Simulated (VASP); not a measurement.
# InAs (l) (Imm2) in VASP: further runs

Runs on InAs (l). Level: LDA. Tasks: single point.

Everything below comes from runs of VASP 6.6.1. Logs are shortened: lines on timing, memory, paths and dates and some standing lists are left out, and cuts for length are marked.

**1. The cell of the first run**

Symmetry: Imm2, No. 44, orthorhombic system. Conventional cell: a = 4.241 Å, b = 4.290 Å, c = 6.067 Å, α = 90.00°, β = 90.00°, γ = 90.00°. In (site symmetry mm2) has 4 As at 2.61 to 2.62 Å within 3.4 Å. As (site symmetry mm2) has 4 In at 2.61 to 2.62 Å within 3.4 Å.

**2. Single point, LDA**

INCAR reads:

```
SYSTEM = InAs
ALGO = Normal
EDIFF = 1E-6
ENCUT = 520
ISIF = 2
ISMEAR = 0
LASPH = .True.
LCHARG = .False.
LREAL = .False.
LWAVE = .False.
NBANDS = 26
NELM = 100
PREC = Accurate
SIGMA = 0.1
```

KPOINTS reads:

```
k-points
0
Gamma
  10 8 10
  0 0 0
```

POSCAR reads:

```
InAs
1.0
    4.2897906284      0.0000000000      0.0000000000
    0.0000000000      6.0666800864      0.0000000000
    0.0000000000      0.0000000000      4.2408190829
In As
2 2
Direct
    0.0000000000     -0.0009637161      0.0000000000
    0.5000000000      0.4990362839      0.5000000000
    0.0000000000      0.2509637161      0.5000000000
    0.5000000000      0.7509637161      0.0000000000
```

Potentials or basis: VASP PAW LDA potentials, release 64 (In_d, As).

Run with:

```sh
cat potpaw_LDA.64/In_d/POTCAR potpaw_LDA.64/As/POTCAR > POTCAR
mpirun -np 1 vasp_std > vasp.out
```

OUTCAR:

```text
SYSTEM = InAs
   EDIFF = 1E-6
   ENCUT = 520
   ISIF = 2
   ISMEAR = 0
   LASPH = .True.
   LREAL = .False.
   NELM = 100
   PREC = Accurate

 ion  position               nearest neighbor table
   1  0.000  0.999  0.000-   3 2.61   3 2.61   4 2.62   4 2.62
   2  0.500  0.499  0.500-   4 2.61   4 2.61   3 2.62   3 2.62
   3  0.000  0.251  0.500-   1 2.61   1 2.61   2 2.62   2 2.62
   4  0.500  0.751  0.000-   2 2.61   2 2.61   1 2.62   1 2.62

  LATTYP: Found a simple orthorhombic cell.
 ALAT       =     4.2408190829
 B/A-ratio  =     1.0115476620
 C/A-ratio  =     1.4305444226

  Lattice vectors:

 A1 = (   0.0000000000,   0.0000000000,   4.2408190829)
 A2 = (   4.2897906284,   0.0000000000,   0.0000000000)
 A3 = (   0.0000000000,   6.0666800864,   0.0000000000)

Analysis of symmetry for initial positions (statically):
=====================================================================
 Subroutine PRICEL returns following result:

  LATTYP: Found a body centered orthorhombic cell.
 ALAT       =     4.2408190829
 B/A-ratio  =     1.0115476620
 C/A-ratio  =     1.4305444226

  Lattice vectors:

 A1 = (  -2.1448953142,  -3.0333400432,  -2.1204095414)
 A2 = (   2.1448953142,  -3.0333400432,   2.1204095414)
 A3 = (  -2.1448953142,   3.0333400432,   2.1204095414)

   2 primitive cells build up your supercell.

 Routine SETGRP: Setting up the symmetry group for a
 simple orthorhombic supercell.

 Subroutine GETGRP returns: Found  4 space group operations
 (whereof  4 operations were pure point group operations)
 out of a pool of  8 trial point group operations.

The static configuration has the point symmetry C_2v.

Analysis of symmetry for dynamics (positions and initial velocities):
=====================================================================
 Subroutine PRICEL returns following result:

  LATTYP: Found a body centered orthorhombic cell.
 ALAT       =     4.2408190829
 B/A-ratio  =     1.0115476620
 C/A-ratio  =     1.4305444226

  Lattice vectors:

 A1 = (  -2.1448953142,  -3.0333400432,  -2.1204095414)
 A2 = (   2.1448953142,  -3.0333400432,   2.1204095414)
 A3 = (  -2.1448953142,   3.0333400432,   2.1204095414)

   2 primitive cells build up your supercell.

 Routine SETGRP: Setting up the symmetry group for a
 simple orthorhombic supercell.

 Subroutine GETGRP returns: Found  4 space group operations
 (whereof  4 operations were pure point group operations)
 out of a pool of  8 trial point group operations.

The dynamic configuration has the point symmetry C_2v.

 Subroutine INISYM returns: Found  4 space group operations
 (whereof  4 operations are pure point group operations),
 and found     2 'primitive' translations

----------------------------------------------------------------------------------------

                                     Primitive cell

  volume of cell :      55.1832

  direct lattice vectors                    reciprocal lattice vectors
    -2.144895314 -3.033340043 -2.120409541    -0.233111610 -0.164834800  0.000000000
     2.144895314 -3.033340043  2.120409541    -0.000000000 -0.164834800  0.235803504
    -2.144895314  3.033340043  2.120409541    -0.233111610  0.000000000  0.235803504

  length of vectors
     4.277600303  4.277600303  4.277600303     0.285502249  0.287704369  0.331578521

  position of ions in fractional coordinates (direct lattice)
     0.000963716  0.000963716  0.000000000
     0.749036284  0.249036284  0.500000000

  ion indices of the primitive-cell ions
   primitive index   ion index
                 1           1
                 2           4

----------------------------------------------------------------------------------------

 KPOINTS: k-points

Automatic generation of k-mesh.
 Grid dimensions read from file:
 generate k-points for:   10    8   10

 Generating k-lattice:

  Cartesian coordinates                     Fractional coordinates (reciprocal lattice)
     0.023311161  0.000000000  0.000000000     0.100000000  0.000000000  0.000000000
     0.000000000  0.020604350  0.000000000     0.000000000  0.125000000  0.000000000
     0.000000000  0.000000000  0.023580350     0.000000000  0.000000000  0.100000000

  Length of vectors
     0.023311161  0.020604350  0.023580350

  Shift w.r.t. Gamma in fractional coordinates (k-lattice)
     0.000000000  0.000000000  0.000000000

 Subroutine IBZKPT returns following result:
 ===========================================

 Found    180 irreducible k-points:

 Following reciprocal coordinates:
            Coordinates               Weight
  0.000000  0.000000  0.000000      1.000000
  0.100000  0.000000  0.000000      2.000000
  0.200000  0.000000  0.000000      2.000000
  0.300000  0.000000  0.000000      2.000000
  0.400000  0.000000  0.000000      2.000000
  0.500000  0.000000  0.000000      1.000000
[... 16 lines left out ...]
  0.400000  0.375000  0.000000      4.000000
  0.500000  0.375000  0.000000      2.000000
 [... further k-points ...]
   k-points           NKPTS =    180   k-points in BZ     NKDIM =    180   number of bands    NBANDS=     26
   number of dos      NEDOS =    301   number of ions     NIONS =      4
   total plane-waves  NPLWV =  49152
   dimension x,y,z NGX =    32 NGY =   48 NGZ =   32
   dimension x,y,z NGXF=    64 NGYF=   96 NGZF=   64
   ions per type =               2   2
   NGX,Y,Z   is equivalent  to a cutoff of  12.40, 13.15, 12.54 a.u.
   NGXF,Y,Z  is equivalent  to a cutoff of  24.80, 26.31, 25.09 a.u.
 SYSTEM =  InAs
   PREC   = accura    normal or accurate (medium, high low for compatibility)
   ISTART =      0    job   : 0-new  1-cont  2-samecut
   ICHARG =      2    charge: 1-file 2-atom 10-const
   ISPIN  =      1    spin polarized calculation?
   LNONCOLLINEAR =      F non collinear calculations
   LSORBIT =      F    spin-orbit coupling
   LASPH  =      T    aspherical Exc in radial PAW
   ENCUT  =  520.0 eV  38.22 Ry    6.18 a.u.   7.98 11.28  7.89*2*pi/ulx,y,z
   NELM   =    100;   NELMIN=  2; NELMDL= -5     # of ELM steps
   EDIFF  = 0.1E-05   stopping-criterion for ELM
   LREAL  =      F    real-space projection
   EDIFFG = 0.1E-04   stopping-criterion for IOM
   NSW    =      0    number of steps for IOM
   IBRION =     -1    ionic relax: 0-MD 1-quasi-New 2-CG
   NFREE  =      0    steps in history (QN), initial steepest desc. (CG)
   ISIF   =      2    stress and relaxation
   ISYM   =      2    0-nonsym 1-usesym 2-fastsym
   POTIM  = 0.5000    time-step for ionic-motion
   TEBEG  =    0.0;   TEEND  =   0.0 temperature during run
   PSTRESS=    0.0 pullay stress
   NELECT =      36.0000    total number of electrons
   NUPDOWN=      -1.0000    fix difference up-down
   EMIN   =  10.00;   EMAX   =-10.00  energy-range for DOS
   EFERMI =   0.00;   METHOD = LEGACY
   ISMEAR =     0;   SIGMA  =   0.10  broadening in eV -4-tet -1-fermi 0-gaus
   EFERMI_NEDOS =   21; number of points for ismear=-14 and -15
   IALGO  =     38    algorithm
   IMIX   =      4    mixing-type and parameters
     AMIX     =   0.40;   BMIX     =  1.00
     AMIX_MAG =   1.60;   BMIX_MAG =  1.00
  volume/ion in A,a.u.               =      27.59       186.20
  Fermi-wavevector in a.u.,A,eV,Ry     =   1.126929  2.129588 17.278987  1.269970
  Thomas-Fermi vector in A             =   2.263613
   LORBIT       =      0    0 simple, 1 ext, 2 COOP (PROOUT), +10 PAW based schemes
   GGA     = CA    functional components
   LHFCALC =     F    Hartree Fock is set to
   AEXX    =    0.0000 exact exchange contribution
   IVDW    =     0    specifies the selected vdW correction
   LEPSILON=     F    determine dielectric tensor
   LRPA    =     F    only Hartree local field effects (RPA)
 non-spin polarized calculation
 Gauss-broadening in eV      SIGMA  =   0.10
  energy-cutoff  :      520.00
  volume of cell :      110.37
 maximum number of plane-waves:      3012
 NGX is ok and might be reduce to    32
   NGX = 15   NGY = 23   NGZ = 15

 number of electron      36.0000015 magnetization

 Free energy of the ion-electron system (eV)
  ---------------------------------------------------
  ext. energy  EPLUGINS =         0.00000000
  ---------------------------------------------------
  free energy    TOTEN  =       -18.05723210 eV

  energy without entropy =      -18.05697308  energy(sigma->0) =      -18.05710259

 E-fermi :   4.4291     XC(G=0):  -9.4201

 val. band max:        4.4034826827   @ k =   0.0000   0.0000   0.0000
 cond. band min:       5.1001520622   @ k =   0.0000   0.1250   0.0000
 fundamental gap:      0.6966693796
 Fermi energy:         4.4290511690

 k-point     1 :       0.0000    0.0000    0.0000
  band No.  band energies     occupation
      1     -10.1935      2.00000
      2     -10.0061      2.00000
      3     -10.0043      2.00000
      4     -10.0040      2.00000
      5      -9.9229      2.00000
      6      -9.9199      2.00000
[... 18 lines left out ...]
     25      11.6438      0.00000
     26      13.3438      0.00000

 k-point     2 :       0.1000    0.0000    0.0000
  band No.  band energies     occupation
      1     -10.1894      2.00000
      2     -10.0138      2.00000
      3     -10.0024      2.00000
      4     -10.0022      2.00000
      5      -9.9262      2.00000
      6      -9.9248      2.00000
[... 18 lines left out ...]
     25      12.0585      0.00000
     26      12.6928      0.00000

 k-point     3 :       0.2000    0.0000    0.0000
  band No.  band energies     occupation
      1     -10.1786      2.00000
      2     -10.0391      2.00000
      3      -9.9962      2.00000
      4      -9.9931      2.00000
      5      -9.9379      2.00000
      6      -9.9304      2.00000
[... 572 lines left out ...]
 k-point    23 :       0.4000    0.3750    0.0000
  band No.  band energies     occupation
      1     -10.1360      2.00000
      2     -10.1186      2.00000
      3      -9.9757      2.00000
      4      -9.9751      2.00000
      5      -9.9702      2.00000
      6      -9.9660      2.00000
[... 18 lines left out ...]
     25      10.8419      0.00000
     26      11.1908      0.00000

 k-point    24 :       0.5000    0.3750    0.0000
  band No.  band energies     occupation
      1     -10.1308      2.00000
      2     -10.1308      2.00000
      3      -9.9726      2.00000
      4      -9.9726      2.00000
      5      -9.9713      2.00000
      6      -9.9713      2.00000
[... 18 lines left out ...]
     25      11.1563      0.00000
     26      11.1563      0.00000

 [... further k-points ...]

------------------------ aborting loop because EDIFF is reached ----------------------------------------

  FORCE on cell =-STRESS in cart. coord.  units (eV):
  Direction    XX          YY          ZZ          XY          YZ          ZX
  --------------------------------------------------------------------------------------
  -------------------------------------------------------------------------------------
  Total       -0.5068523     -0.3617117      0.0916692      0.0000000      0.0000000      0.0000000
  in kB       -7.3579207     -5.2509300      1.3307512      0.0000000      0.0000000      0.0000000
  external PRESSURE =      -3.7593665 kB  Pullay stress =       0.0000000 kB

 VOLUME and BASIS-vectors are now :
 -----------------------------------------------------------------------------
  energy-cutoff  :      520.00
  volume of cell :      110.37
      direct lattice vectors                 reciprocal lattice vectors
     4.289790628  0.000000000  0.000000000     0.233111610  0.000000000  0.000000000
     0.000000000  6.066680086  0.000000000     0.000000000  0.164834800  0.000000000
     0.000000000  0.000000000  4.240819083     0.000000000  0.000000000  0.235803504

 POSITION                                       TOTAL-FORCE (eV/Angst)
 -----------------------------------------------------------------------------------
      0.00000      6.06083      0.00000        -0.000000     -0.001020     -0.000000
      2.14490      3.02749      2.12041         0.000000     -0.001020     -0.000000
      0.00000      1.52252      2.12041        -0.000000      0.001020      0.000000
      2.14490      4.55586      0.00000        -0.000000      0.001020      0.000000
 -----------------------------------------------------------------------------------
    total drift:                                0.000000     -0.000229     -0.000000

  FREE ENERGIE OF THE ION-ELECTRON SYSTEM (eV)
  ---------------------------------------------------
  free  energy   TOTEN  =       -18.0572320989 eV

  energy  without entropy=      -18.0569730798  energy(sigma->0) =      -18.05710259
```

Run time: 2.8 min. Hardware: 1 thread of Intel Xeon 6975P-C (Granite Rapids), shared host; peak memory 0.52 GiB.

Results:

* Free energy: -18.0572 eV
* Pressure: -0.4 GPa

Stress tensor (GPa, compression positive):
```
-0.74  0.00  0.00
 0.00 -0.53  0.00
 0.00  0.00  0.13
```

Levels at points of the mesh, in eV from the Fermi level:
```tsv
k point	band 16	band 17	band 18	band 19	band 20	band 21
(0.00, 0.00, 0.00)	-0.46	-0.10	-0.09	-0.03	1.35	1.93
(0.50, 0.00, 0.00)	-2.97	-1.07	-1.07	2.50	2.50	4.84
(0.00, 0.50, 0.00)	-1.56	-1.45	-1.45	2.09	2.09	2.60
(0.50, 0.50, 0.00)	-1.09	-1.01	-1.01	0.78	0.78	4.54
(0.00, 0.00, 0.50)	-2.96	-1.15	-1.15	2.36	2.36	4.80
(0.50, 0.00, 0.50)	-2.44	-2.44	-2.44	1.33	1.33	1.87
(0.00, 0.50, 0.50)	-1.10	-1.10	-1.10	0.69	0.69	4.50
(0.50, 0.50, 0.50)	-3.07	-2.99	-2.99	4.03	4.03	4.10
```

Caveat: spin-orbit coupling is left out, which moves the levels of the heavy elements.

**3. Single point, LDA**

This run uses another cell than the first one, of 27.50 Å³/atom, 0.997 times its volume.

INCAR reads:

```
SYSTEM = InAs
PREC     = Accurate       ! precision mode
ENCUT    = 520            ! plane-wave cutoff, eV
EDIFF    = 1E-6           ! SCF threshold, eV
ISMEAR   = 0              ! smearing method
SIGMA    = 0.1            ! smearing width, eV
LREAL    = .False.        ! projectors in reciprocal space
LASPH    = .True.         ! aspherical terms in the spheres
NELM     = 100            ! most SCF steps
ALGO     = Normal         ! electronic algorithm
ISIF     = 2              ! what is computed and relaxed
LWAVE    = .False.        ! write WAVECAR
LCHARG   = .False.        ! write CHGCAR
NBANDS   = 26             ! bands
```

KPOINTS reads:

```
Automatic mesh
0
Gamma
  10 8 10
  0 0 0
```

POSCAR reads:

```
InAs
1.0
    4.2897906284      0.0000000000      0.0000000000
    0.0000000000      6.0666800864      0.0000000000
    0.0000000000      0.0000000000      4.2268163941
In As
2 2
Direct
    0.0000000000      0.0000000000      0.0000000000
    0.5000000000      0.5000000000      0.5000000000
    0.0000000000      0.2500000000      0.5000000000
    0.5000000000      0.7500000000      0.0000000000
```

Potentials or basis: VASP PAW LDA potentials, release 64 (In_d, As).

Run with:

```sh
cat potpaw_LDA.64/In_d/POTCAR potpaw_LDA.64/As/POTCAR > POTCAR
mpirun -np 1 vasp_std > vasp.out
```

Wall time 2.9 min (1 thread of Intel Xeon 6975P-C (Granite Rapids), shared host); peak memory 0.52 GiB.

It converged, with:

- Free energy: -18.0547 eV
- Pressure: -0.2 GPa
- Largest force: 0.117 eV/Å

Forces on the atoms (eV/Å):
```
In   0.000 -0.117  0.000
In   0.000 -0.117  0.000
As   0.000  0.117  0.000
As   0.000  0.117  0.000
```

Stress tensor (GPa, compression positive):
```
-0.98  0.00  0.00
 0.00 -0.35  0.00
 0.00  0.00  0.84
```

Levels at points of the mesh, in eV from the Fermi level:
```csv
k point,band 14,band 15,band 16,band 17,band 18,band 19,band 20,band 21,band 22,band 23
"(0.00, 0.00, 0.00)",-2.47,-2.34,-0.44,-0.09,-0.08,-0.04,1.36,1.94,3.66,3.77
"(0.50, 0.00, 0.00)",-5.11,-2.99,-2.99,-1.08,-1.08,2.53,2.53,4.84,4.84,5.17
"(0.00, 0.50, 0.00)",-3.87,-1.55,-1.55,-1.45,-1.45,2.10,2.10,2.61,2.61,6.08
"(0.50, 0.50, 0.00)",-5.92,-1.07,-1.07,-1.02,-1.02,0.79,0.79,4.50,4.50,4.64
"(0.00, 0.00, 0.50)",-5.16,-2.97,-2.97,-1.13,-1.13,2.38,2.38,4.81,4.81,5.10
"(0.50, 0.00, 0.50)",-5.99,-2.45,-2.45,-2.44,-2.44,1.33,1.33,1.87,1.87,8.90
"(0.00, 0.50, 0.50)",-5.94,-1.13,-1.13,-1.08,-1.08,0.71,0.71,4.49,4.49,4.54
"(0.50, 0.50, 0.50)",-5.86,-3.08,-3.08,-3.00,-3.00,4.04,4.04,4.10,4.10,4.75
```

Caveat: spin-orbit coupling is left out, which moves the levels of the heavy elements.

**4. Single point, LDA**

This run uses another cell than the first one, of 27.50 Å³/atom, 0.997 times its volume.

INCAR reads:

```
PREC = Accurate ; ENCUT = 520
EDIFF = 1E-6 ; ISMEAR = 0
SIGMA = 0.1 ; LREAL = F
LASPH = T ; NELM = 100
ALGO = Normal ; ISIF = 2
LWAVE = F ; LCHARG = T
GGA = CA ; LELF = T
LVHAR = T ; NBANDS = 26
```

KPOINTS reads:

```
Automatic mesh
0
Gamma
  4 4 4
```

POSCAR is that of step 3.

Run with:

```sh
cat potpaw_LDA.64/In_d/POTCAR potpaw_LDA.64/As/POTCAR > POTCAR
mpirun -np 1 vasp_std > vasp.out
```

Wall time 26 s (1 thread of Intel Xeon 6975P-C (Granite Rapids), shared host); peak memory 0.21 GiB.

Results (log left out):

| Item | Value |
| --- | --- |
| Free energy | -17.9508 eV |
| Pressure | 0.1 GPa |
| Largest force | 0.124 eV/Å |
| Band gap on the k mesh | 0.04 eV |

Forces on the atoms (eV/Å):
```
In   0.000 -0.124  0.000
In   0.000 -0.124  0.000
As   0.000  0.124  0.000
As   0.000  0.124  0.000
```

Stress tensor (GPa, compression positive):
```
-0.52  0.00  0.00
 0.00 -0.60  0.00
 0.00  0.00  1.28
```

Levels at points of the mesh, in eV from the valence-band top:
```
           k point  band 14  band 15  band 16  band 17  band 18  band 19  band 20  band 21  band 22  band 23
(0.00, 0.00, 0.00)    -2.39    -2.27    -0.38    -0.02     0.00     0.04     1.42     2.01     3.72     3.83
(0.50, 0.00, 0.00)    -5.04    -2.92    -2.92    -1.00    -1.00     2.59     2.59     4.91     4.91     5.23
(0.00, 0.50, 0.00)    -3.80    -1.48    -1.48    -1.38    -1.38     2.16     2.16     2.68     2.68     6.15
(0.50, 0.50, 0.00)    -5.86    -1.00    -1.00    -0.95    -0.95     0.85     0.85     4.56     4.56     4.71
(0.00, 0.00, 0.50)    -5.09    -2.90    -2.90    -1.06    -1.06     2.45     2.45     4.88     4.88     5.17
(0.50, 0.00, 0.50)    -5.93    -2.38    -2.38    -2.38    -2.38     1.39     1.39     1.93     1.93     8.97
(0.00, 0.50, 0.50)    -5.87    -1.06    -1.06    -1.01    -1.01     0.77     0.77     4.55     4.55     4.60
(0.50, 0.50, 0.50)    -5.79    -3.01    -3.01    -2.94    -2.94     4.11     4.11     4.17     4.17     4.82
```

Caveat: spin-orbit coupling is left out, which moves the levels of the heavy elements.

**5. The runs side by side**

```tsv
cell	k mesh	pressure (GPa)	largest force (eV/Å)
a = 4.290, b = 6.067, c = 4.241 Å, 4 atoms	10 × 8 × 10	-0.4	-
a = 4.290, b = 6.067, c = 4.227 Å, 4 atoms	10 × 8 × 10	-0.2	0.12
a = 4.290, b = 6.067, c = 4.227 Å, 4 atoms	4 × 4 × 4	0.1	0.12
```

Alike in all rows: task single point; level LDA; potentials or basis VASP PAW LDA potentials, release 64 (In_d, As); no spin polarisation; cutoff (eV) 520; smearing gaussian 0.1 eV.

Caveats: spin-orbit coupling is left out, which moves the levels of the heavy elements.

Absolute energies hang on the potentials; compare differences alone.
